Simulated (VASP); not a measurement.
Write the native input for VASP 6.6.1 that does the following.

| Item | Value |
| --- | --- |
| Task | single point |
| Functional | r2SCAN |
| Potentials or basis | VASP PAW PBE potentials, release 64 (P, Al) |
| Cutoff | 550 eV |
| k mesh | 8 × 8 × 8 |
| Occupations | fermi-dirac, width 0.05 eV |
| Spin | no spin polarisation |
| Dipole correction | no |
| Further INCAR settings | ALGO = Normal; EDIFF = 1e-06; NBANDS = 11 |

AlP:

```
P Al
1.0
     0.00000    2.76137    2.76137
     2.76137    0.00000    2.76137
     2.76137    2.76137    0.00000
P Al
1 1
Direct
  0.75000 0.75000 0.75000
  0.00000 0.00000 0.00000
```

One way to write it, as run:

POSCAR

```
AlP
1.0
    0.0000000000      2.7613659551      2.7613659551
    2.7613659551      0.0000000000      2.7613659551
    2.7613659551      2.7613659551      0.0000000000
P Al
1 1
Direct
    0.7500000000      0.7500000000      0.7500000000
    0.0000000000      0.0000000000      0.0000000000
```

INCAR.step1

```
ALGO = Normal
EDIFF = 1E-5
ENCUT = 550
GGA = PE
GGA_COMPAT = False
ISMEAR = -1
LASPH = True
LCHARG = False
LREAL = False
LWAVE = True
NBANDS = 11
NELM = 120
PREC = Accurate
SIGMA = 0.05
```

INCAR.step2

```
ALGO = Normal
EDIFF = 1E-6
ENCUT = 550
GGA_COMPAT = False
ISIF = 2
ISMEAR = -1
ISTART = 1
LASPH = True
LCHARG = False
LMIXTAU = True
LREAL = False
LWAVE = False
METAGGA = R2SCAN
NBANDS = 11
NELM = 120
PREC = Accurate
SIGMA = 0.05
```

KPOINTS

```
k-points
0
Gamma
  8 8 8
```

Potentials or basis: VASP PAW PBE potentials, release 64 (P, Al).

Command:

```sh
$ cat potpaw_PBE.64/P/POTCAR potpaw_PBE.64/Al/POTCAR > POTCAR
$ cp INCAR.step1 INCAR
$ mpirun -np 1 vasp_std > vasp.out
$ cp INCAR.step2 INCAR
$ mpirun -np 1 vasp_std > vasp.out
```

It gave:

| Item | Value |
| --- | --- |
| Pressure | -2.4 GPa |
| Band gap on the k mesh | 1.97 eV (least direct gap 3.69 eV) |

Caveat: the PAW data sets were made with another functional, which shifts forces and pressure a little.

Wall time 89 s on 1 thread of Intel Xeon 8259CL, on a shared host, peak memory 0.17 GiB.
